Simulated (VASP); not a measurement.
A run of VASP 6.6.1 is set up as follows.

INCAR

```
SYSTEM = CoPtO2
ALGO     = Normal         ! electronic algorithm
EDIFF    = 1E-6           ! SCF threshold, eV
ENCUT    = 520            ! plane-wave cutoff, eV
GGA      = PE             ! functional
ISIF     = 2              ! what is computed and relaxed
ISMEAR   = -1             ! smearing method
ISPIN    = 2              ! spin polarisation
LASPH    = .True.         ! aspherical terms in the spheres
LCHARG   = .False.        ! write CHGCAR
LMAXMIX  = 4              ! l up to which the mixer works
LORBIT   = 11             ! projections on sites
LREAL    = .False.        ! projectors in reciprocal space
LWAVE    = .False.        ! write WAVECAR
MAGMOM   = 0 4 0 0        ! initial moments
NBANDS   = 28             ! bands
NELM     = 150            ! most SCF steps
NUPDOWN  = 4.0            ! fixed moment
PREC     = Accurate       ! precision mode
SIGMA    = 0.05           ! smearing width, eV
```

KPOINTS

```
k-points
0
Gamma
  9 9 9
  0 0 0
```

The input POSCAR:

```
CoPtO2
1.0
    1.4122699173      0.8153744169      5.9393891094
   -1.4122699173      0.8153744169      5.9393891094
    0.0000000000     -1.6307488338      5.9393891094
Pt Co O
1 1 2
Direct
    0.0000000000      0.0000000000      0.0000000000
    0.5000000000      0.5000000000      0.5000000000
    0.1122440300      0.1122440300      0.1122440300
    0.8877559700      0.8877559700      0.8877559700
```

Potentials or basis: VASP PAW PBE potentials, release 64 (Pt, Co, O).

Command:

```console
$ cat potpaw_PBE.64/Pt/POTCAR potpaw_PBE.64/Co/POTCAR potpaw_PBE.64/O/POTCAR > POTCAR
$ mpirun -np 1 vasp_std > vasp.out
```

Problem. Predict the largest force.

Solution. 2.879 eV/Å.

Problem. Predict the pressure.

Solution. 28.9 GPa.

Forces on the atoms (eV/Å):
```
Pt   0.000  0.000  0.000
Co   0.000  0.000  0.000
O    0.000  0.000 -2.879
O    0.000  0.000  2.879
```

Caveat: the stress differs along the axes, from 27 to 33 GPa; the total moment is fixed, so each spin has its own Fermi level and the state may be an excited one; a cell with one magnetic atom can't hold antiferromagnetic order, which such compounds often take; forces of over 1 eV/Å act on the atoms, so gaps and moduli don't describe the material at rest.

Timing: the PBE single point behind this (4 atoms in its input) took 7.3 min on one MPI rank of Intel Xeon Platinum 8559C (Emerald Rapids). The host was shared with other jobs, which can slow a run.
